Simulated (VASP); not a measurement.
## AsC3N3: relaxation of the atoms with PBE

Crystal: AsC3N3.

```xyz
14
Lattice="4.5329 -3.4034 0.0000 4.5329 3.4034 0.0000 -1.7092 0.0000 8.6319" Properties=species:S:1:pos:R:3 pbc="T T T"
As    2.2265   -0.0008    2.2630
As    5.1302   -0.0008    6.3689
C     1.3476    1.4495    3.2145
C     6.0090    1.4495    5.4173
C     5.0400    2.4867    2.1495
C     2.3167    2.4867    6.4823
C     1.8674    0.8987    0.5792
C     5.4893    0.8987    8.0527
N     4.6144   -1.9575    8.2075
N     2.7423   -1.9575    0.4244
N     4.0831    1.8586    2.1462
N     3.2735    1.8586    6.4857
N     5.4535   -1.1140    3.8669
N     1.9032   -1.1140    4.7650
```

| Item | Value |
| --- | --- |
| Program | VASP 6.6.1 |
| Task | relaxation of the atoms |
| Functional | PBE |
| Potentials or basis | VASP PAW PBE potentials, release 64 (As, C, N) |
| Cutoff | 520 eV |
| k mesh | 5 × 5 × 4 |
| Occupations | fermi-dirac, width 0.02 eV |
| Spin | no spin polarisation |
| Dipole correction | no |
| Further INCAR settings | ALGO = Normal; EDIFF = 1e-06; IBRION = 2; EDIFFG = -0.02; NSW = 80 |

```
Pressure after relaxing      : 1.0 GPa
Largest force after relaxing : 0.019 eV/Å
Band gap on the k mesh       : 4.49 eV
```

Forces in eV/Å, atoms in the order of the input:
```
As  -0.005 -0.013  0.000
As   0.005 -0.013  0.000
C    0.000  0.009 -0.013
C    0.000  0.009  0.013
C   -0.001  0.019  0.003
C    0.001  0.019 -0.003
C   -0.006 -0.002  0.000
C    0.006 -0.002  0.000
N    0.001 -0.007 -0.008
N   -0.001 -0.007  0.008
N    0.006 -0.003  0.001
N   -0.006 -0.003 -0.001
N   -0.002 -0.002 -0.013
N    0.002 -0.002  0.013
```

Stress tensor (GPa, compression positive):
```
1.08 0.00 0.09
0.00 1.00 0.00
0.09 0.00 0.96
```

Final structure:
```
CELL_PARAMETERS angstrom
4.53290 -3.40337 0.00000
4.53290 3.40337 0.00000
-1.70915 0.00000 8.63186
ATOMIC_POSITIONS crystal
As 0.30092 0.29913 0.26385
As 0.70087 0.69908 0.73615
C 0.00292 0.43387 0.37295
C 0.56613 0.99708 0.62705
C 0.24165 0.96643 0.24981
C 0.03357 0.75835 0.75019
C 0.08838 0.34948 0.06498
C 0.65052 0.91162 0.93502
N 0.97351 0.39537 0.94655
N 0.60463 0.02649 0.05345
N 0.22307 0.76685 0.24872
N 0.23315 0.77693 0.75128
N 0.84015 0.52347 0.44716
N 0.47653 0.15985 0.55284
```

Levels at points of the mesh, in eV from the valence-band top:
| k point | band 29 | band 30 | band 31 | band 32 | band 33 | band 34 | band 35 | band 36 |
| --- | --- | --- | --- | --- | --- | --- | --- | --- |
| (0.00, 0.00, 0.00) | -1.19 | -1.19 | -0.37 | 0.00 | 4.49 | 4.68 | 4.68 | 4.81 |
| (0.00, 0.00, 0.50) | -1.28 | -1.18 | -0.32 | -0.19 | 4.66 | 4.70 | 4.89 | 4.96 |

Run time: 81 min on 1 thread of Intel(R) Xeon(R) Platinum 8488C (Sapphire Rapids), with other jobs on the host, peak memory 0.54 GiB.

A k mesh can miss the band edges.
